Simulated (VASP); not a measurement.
# Ge (P6_3/mmc) in VASP: single point with r2SCAN

Aim: the single point of Ge with r2SCAN.

All numbers are computed with VASP 6.6.1; they aren't measurements. Logs are shortened: lines on timing, memory, paths and dates and some standing lists are left out, and cuts for length are marked.

### Step 1. The cell of the first run

Symmetry: P6_3/mmc, No. 194, hexagonal system. The conventional cell has a = 4.003 Å, b = 4.003 Å, c = 13.153 Å, α = 90.00°, β = 90.00°, γ = 120.00°. Within 3.2 Å of Ge (site symmetry 3m) lie 4 Ge at 2.45 Å. Ge (site symmetry 3m) has 4 Ge at 2.45 to 2.48 Å within 3.2 Å.

This isn't the form of Ge at room conditions, which is diamond.

### Step 2. Single point, r2SCAN

Input file POSCAR:

```
Ge
1.0
    4.0034553963      0.0000000000      0.0000000000
   -2.0017276981      3.4670940761      0.0000000000
    0.0000000000      0.0000000000     13.1526505068
Ge
8
Direct
    0.0000000000      0.0000000000      0.4068365158
    0.0000000000      0.0000000000      0.5931634842
    0.0000000000      0.0000000000      0.9068365158
    0.0000000000      0.0000000000      0.0931634842
    0.3333333333      0.6666666667      0.3441163200
    0.6666666667      0.3333333333      0.6558836800
    0.6666666667      0.3333333333      0.8441163200
    0.3333333333      0.6666666667      0.1558836800
```

Input file INCAR.step1:

```
SYSTEM = Ge
PREC = Accurate ; ENCUT = 550
ISMEAR = 0 ; SIGMA = 0.01
LREAL = .FALSE. ; LASPH = .TRUE.
NELM = 120 ; NBANDS = 66
GGA = PE ; ALGO = Normal
EDIFF = 1E-5 ; LWAVE = .TRUE.
LCHARG = .FALSE. ; GGA_COMPAT = .FALSE.
KPAR = 4
```

Input file INCAR.step2:

```
SYSTEM = Ge
PREC = Accurate ; ENCUT = 550
EDIFF = 1E-6 ; ISMEAR = 0
SIGMA = 0.01 ; LREAL = .FALSE.
LASPH = .TRUE. ; NELM = 120
ALGO = Normal ; ISIF = 2
LWAVE = .FALSE. ; LCHARG = .FALSE.
METAGGA = R2SCAN ; LMIXTAU = .TRUE.
NBANDS = 66 ; ISTART = 1
GGA_COMPAT = .FALSE. ; KPAR = 4
```

Input file KPOINTS:

```
regular mesh
0
G
  12 12 4
  0 0 0
```

Potentials or basis: VASP PAW PBE potentials, release 64 (Ge_d).

Launch:

```
> cat potpaw_PBE.64/Ge_d/POTCAR > POTCAR
> cp INCAR.step1 INCAR
> mpirun -np 4 vasp_std > vasp.out
> cp INCAR.step2 INCAR
> mpirun -np 4 vasp_std > vasp.out
```

OUTCAR:

```text
SYSTEM = Ge
   PREC = Accurate
   ENCUT = 550
   EDIFF = 1E-6
   ISMEAR = 0
   LREAL = .FALSE.
   LASPH = .TRUE.
   NELM = 120
   ISIF = 2
   METAGGA = R2SCAN
   ISTART = 1

 ion  position               nearest neighbor table
   1  0.000  0.000  0.407-   2 2.45   5 2.45   5 2.45   5 2.45
   2  0.000  0.000  0.593-   1 2.45   6 2.45   6 2.45   6 2.45
   3  0.000  0.000  0.907-   4 2.45   7 2.45   7 2.45   7 2.45
   4  0.000  0.000  0.093-   3 2.45   8 2.45   8 2.45   8 2.45
   5  0.333  0.667  0.344-   1 2.45   1 2.45   1 2.45   8 2.48
   6  0.667  0.333  0.656-   2 2.45   2 2.45   2 2.45   7 2.48
   7  0.667  0.333  0.844-   3 2.45   3 2.45   3 2.45   6 2.48
   8  0.333  0.667  0.156-   4 2.45   4 2.45   4 2.45   5 2.48

  LATTYP: Found a hexagonal cell.
 ALAT       =     4.0034553963
 C/A-ratio  =     3.2853246021

  Lattice vectors:

 A1 = (   4.0034553963,   0.0000000000,   0.0000000000)
 A2 = (  -2.0017276981,   3.4670940761,   0.0000000000)
 A3 = (   0.0000000000,   0.0000000000,  13.1526505068)

Analysis of symmetry for initial positions (statically):
=====================================================================
 Subroutine PRICEL returns:
 Original cell was already a primitive cell.

 Routine SETGRP: Setting up the symmetry group for a
 hexagonal supercell.

 Subroutine GETGRP returns: Found 24 space group operations
 (whereof 12 operations were pure point group operations)
 out of a pool of 24 trial point group operations.

The static configuration has the point symmetry D_3d.
 The point group associated with its full space group is D_6h.

Analysis of symmetry for dynamics (positions and initial velocities):
=====================================================================
 Subroutine PRICEL returns:
 Original cell was already a primitive cell.

 Routine SETGRP: Setting up the symmetry group for a
 hexagonal supercell.

 Subroutine GETGRP returns: Found 24 space group operations
 (whereof 12 operations were pure point group operations)
 out of a pool of 24 trial point group operations.

The dynamic configuration has the point symmetry D_3d.
 The point group associated with its full space group is D_6h.

 Subroutine INISYM returns: Found 24 space group operations
 (whereof 12 operations are pure point group operations),
 and found     1 'primitive' translations

----------------------------------------------------------------------------------------

                                     Primitive cell

  volume of cell :     182.5635

  direct lattice vectors                    reciprocal lattice vectors
     4.003455396  0.000000000  0.000000000     0.249784224  0.144212989  0.000000000
    -2.001727698  3.467094076  0.000000000     0.000000000  0.288425978  0.000000000
     0.000000000  0.000000000 13.152650507     0.000000000  0.000000000  0.076030303

  length of vectors
     4.003455396  4.003455396 13.152650507     0.288425978  0.288425978  0.076030303

  position of ions in fractional coordinates (direct lattice)
     0.000000000  0.000000000  0.406836516
     0.000000000  0.000000000  0.593163484
     0.000000000  0.000000000  0.906836516
     0.000000000  0.000000000  0.093163484
     0.333333333  0.666666667  0.344116320
     0.666666667  0.333333333  0.655883680
     0.666666667  0.333333333  0.844116320
     0.333333333  0.666666667  0.155883680

  ion indices of the primitive-cell ions
   primitive index   ion index
                 1           1
                 2           2
                 3           3
                 4           4
                 5           5
                 6           6
                 7           7
                 8           8

----------------------------------------------------------------------------------------

 KPOINTS: regular mesh

Automatic generation of k-mesh.
 Grid dimensions read from file:
 generate k-points for:   12   12    4

 Generating k-lattice:

  Cartesian coordinates                     Fractional coordinates (reciprocal lattice)
     0.020815352  0.012017749  0.000000000     0.083333333 -0.000000000  0.000000000
     0.000000000  0.024035498  0.000000000     0.000000000  0.083333333  0.000000000
     0.000000000  0.000000000  0.019007576     0.000000000  0.000000000  0.250000000

  Length of vectors
     0.024035498  0.024035498  0.019007576

  Shift w.r.t. Gamma in fractional coordinates (k-lattice)
     0.000000000  0.000000000  0.000000000

 Subroutine IBZKPT returns following result:
 ===========================================

 Found     57 irreducible k-points:

 Following reciprocal coordinates:
            Coordinates               Weight
  0.000000  0.000000  0.000000      1.000000
  0.083333 -0.000000  0.000000      6.000000
  0.166667 -0.000000  0.000000      6.000000
  0.250000  0.000000  0.000000      6.000000
  0.333333  0.000000  0.000000      6.000000
  0.416667  0.000000  0.000000      6.000000
[... 16 lines left out ...]
  0.250000  0.000000  0.250000     12.000000
  0.333333  0.000000  0.250000     12.000000
 [... further k-points ...]
   k-points           NKPTS =     57   k-points in BZ     NKDIM =     57   number of bands    NBANDS=     66
   number of dos      NEDOS =    301   number of ions     NIONS =      8
   total plane-waves  NPLWV = 110592
   dimension x,y,z NGX =    32 NGY =   32 NGZ =  108
   dimension x,y,z NGXF=    64 NGYF=   64 NGZF=  216
   ions per type =               8
   NGX,Y,Z   is equivalent  to a cutoff of  13.29, 13.29, 13.65 a.u.
   NGXF,Y,Z  is equivalent  to a cutoff of  26.58, 26.58, 27.30 a.u.
 SYSTEM =  Ge
   PREC   = accura    normal or accurate (medium, high low for compatibility)
   ISTART =      1    job   : 0-new  1-cont  2-samecut
   ICHARG =      0    charge: 1-file 2-atom 10-const
   ISPIN  =      1    spin polarized calculation?
   LNONCOLLINEAR =      F non collinear calculations
   LSORBIT =      F    spin-orbit coupling
   LASPH  =      T    aspherical Exc in radial PAW
   ENCUT  =  550.0 eV  40.42 Ry    6.36 a.u.   7.66  7.66 25.15*2*pi/ulx,y,z
   NELM   =    120;   NELMIN=  2; NELMDL=  0     # of ELM steps
   EDIFF  = 0.1E-05   stopping-criterion for ELM
   LREAL  =      F    real-space projection
   EDIFFG = 0.1E-04   stopping-criterion for IOM
   NSW    =      0    number of steps for IOM
   IBRION =     -1    ionic relax: 0-MD 1-quasi-New 2-CG
   NFREE  =      0    steps in history (QN), initial steepest desc. (CG)
   ISIF   =      2    stress and relaxation
   ISYM   =      2    0-nonsym 1-usesym 2-fastsym
   POTIM  = 0.5000    time-step for ionic-motion
   TEBEG  =    0.0;   TEEND  =   0.0 temperature during run
   PSTRESS=    0.0 pullay stress
   NELECT =     112.0000    total number of electrons
   NUPDOWN=      -1.0000    fix difference up-down
   EMIN   =  10.00;   EMAX   =-10.00  energy-range for DOS
   EFERMI =   0.00;   METHOD = LEGACY
   ISMEAR =     0;   SIGMA  =   0.01  broadening in eV -4-tet -1-fermi 0-gaus
   EFERMI_NEDOS =   21; number of points for ismear=-14 and -15
   IALGO  =     38    algorithm
   IMIX   =      4    mixing-type and parameters
     AMIX     =   0.40;   BMIX     =  1.00
     AMIX_MAG =   1.60;   BMIX_MAG =  1.00
  volume/ion in A,a.u.               =      22.82       154.00
  Fermi-wavevector in a.u.,A,eV,Ry     =   1.391050  2.628704 26.327563  1.935021
  Thomas-Fermi vector in A             =   2.514927
   LORBIT       =      0    0 simple, 1 ext, 2 COOP (PROOUT), +10 PAW based schemes
   METAGGA = R2SCAN    functional components
   LHFCALC =     F    Hartree Fock is set to
   AEXX    =    0.0000 exact exchange contribution
   IVDW    =     0    specifies the selected vdW correction
   LEPSILON=     F    determine dielectric tensor
   LRPA    =     F    only Hartree local field effects (RPA)
 non-spin polarized calculation
 Gauss-broadening in eV      SIGMA  =   0.01
  energy-cutoff  :      550.00
  volume of cell :      182.56
 maximum number of plane-waves:      5409
 NGX is ok and might be reduce to    32

 number of electron     112.0000025 magnetization

 Free energy of the ion-electron system (eV)
  ---------------------------------------------------
  ext. energy  EPLUGINS =         0.00000000
  ---------------------------------------------------
  free energy    TOTEN  =      -110.91841144 eV

  energy without entropy =     -110.91841144  energy(sigma->0) =     -110.91841144

 E-fermi :   4.9385     XC(G=0): -10.7760

 val. band max:        4.8066150876   @ k =   0.0000   0.0000   0.0000
 cond. band min:       5.0598794829   @ k =   0.0000   0.0000   0.0000
 fundamental gap:      0.2532643953
 Fermi energy:         4.9384861579

 k-point     1 :       0.0000    0.0000    0.0000
  band No.  band energies     occupation
      1     -20.7944      2.00000
      2     -20.7944      2.00000
      3     -20.7850      2.00000
      4     -20.7850      2.00000
      5     -20.7803      2.00000
      6     -20.7803      2.00000
[... 58 lines left out ...]
     65       8.1952      0.00000
     66       8.7417      0.00000

 k-point     2 :       0.0833   -0.0000    0.0000
  band No.  band energies     occupation
      1     -20.8004      2.00000
      2     -20.7962      2.00000
      3     -20.7868      2.00000
      4     -20.7863      2.00000
      5     -20.7845      2.00000
      6     -20.7821      2.00000
[... 58 lines left out ...]
     65       8.5136      0.00000
     66       8.5516      0.00000

 k-point     3 :       0.1667   -0.0000    0.0000
  band No.  band energies     occupation
      1     -20.8099      2.00000
      2     -20.7999      2.00000
      3     -20.7912      2.00000
      4     -20.7905      2.00000
      5     -20.7897      2.00000
      6     -20.7858      2.00000
[... 1438 lines left out ...]
     65       9.6483      0.00000
     66       9.9799      0.00000

 k-point    24 :       0.3333    0.0000    0.2500
  band No.  band energies     occupation
      1     -20.8172      2.00000
      2     -20.8043      2.00000
      3     -20.8032      2.00000
      4     -20.7986      2.00000
      5     -20.7916      2.00000
      6     -20.7887      2.00000
[... 58 lines left out ...]
     65      10.0929      0.00000
     66      10.0997      0.00000

 [... further k-points ...]

------------------------ aborting loop because EDIFF is reached ----------------------------------------

  FORCE on cell =-STRESS in cart. coord.  units (eV):
  Direction    XX          YY          ZZ          XY          YZ          ZX
  --------------------------------------------------------------------------------------
  -------------------------------------------------------------------------------------
  Total        0.1534842      0.1534842      0.1069666      0.0000000     -0.0000000      0.0000000
  in kB        1.3469780      1.3469780      0.9387394      0.0000000     -0.0000000      0.0000000
  external PRESSURE =       1.2108985 kB  Pullay stress =       0.0000000 kB

 VOLUME and BASIS-vectors are now :
 -----------------------------------------------------------------------------
  energy-cutoff  :      550.00
  volume of cell :      182.56
      direct lattice vectors                 reciprocal lattice vectors
     4.003455396  0.000000000  0.000000000     0.249784224  0.144212989  0.000000000
    -2.001727698  3.467094076  0.000000000     0.000000000  0.288425978  0.000000000
     0.000000000  0.000000000 13.152650507     0.000000000  0.000000000  0.076030303

 POSITION                                       TOTAL-FORCE (eV/Angst)
 -----------------------------------------------------------------------------------
      0.00000      0.00000      5.35098         0.000000      0.000000     -0.001693
      0.00000      0.00000      7.80167        -0.000000     -0.000000      0.001693
      0.00000      0.00000     11.92730         0.000000     -0.000000     -0.001693
      0.00000      0.00000      1.22535         0.000000      0.000000      0.001693
     -0.00000      2.31140      4.52604         0.000000      0.000000     -0.004062
      2.00173      1.15570      8.62661        -0.000000     -0.000000      0.004062
      2.00173      1.15570     11.10237        -0.000000      0.000000     -0.004062
     -0.00000      2.31140      2.05028        -0.000000     -0.000000      0.004062
 -----------------------------------------------------------------------------------
    total drift:                               -0.000000      0.000000      0.000000

  FREE ENERGIE OF THE ION-ELECTRON SYSTEM (eV)
  ---------------------------------------------------
  free  energy   TOTEN  =      -110.9184114386 eV

  energy  without entropy=     -110.9184114386  energy(sigma->0) =     -110.91841144
```

It took 22 min on 4 MPI ranks of Oxide Virtual Turin-like, shared host; peak memory 0.69 GiB.

Results:

* Free energy: -110.9184 eV
* Pressure: 0.1 GPa
* Largest force: 0.004 eV/Å
* Band gap on the k mesh: 0.25 eV

Forces in eV/Å, atoms in the order of the input:
```
Ge   0.000  0.000 -0.002
Ge   0.000  0.000  0.002
Ge   0.000  0.000 -0.002
Ge   0.000  0.000  0.002
Ge   0.000  0.000 -0.004
Ge   0.000  0.000  0.004
Ge   0.000  0.000 -0.004
Ge   0.000  0.000  0.004
```

Caveat: the PAW data sets were made with another functional, which shifts forces and pressure a little. A k mesh can miss the band edges.
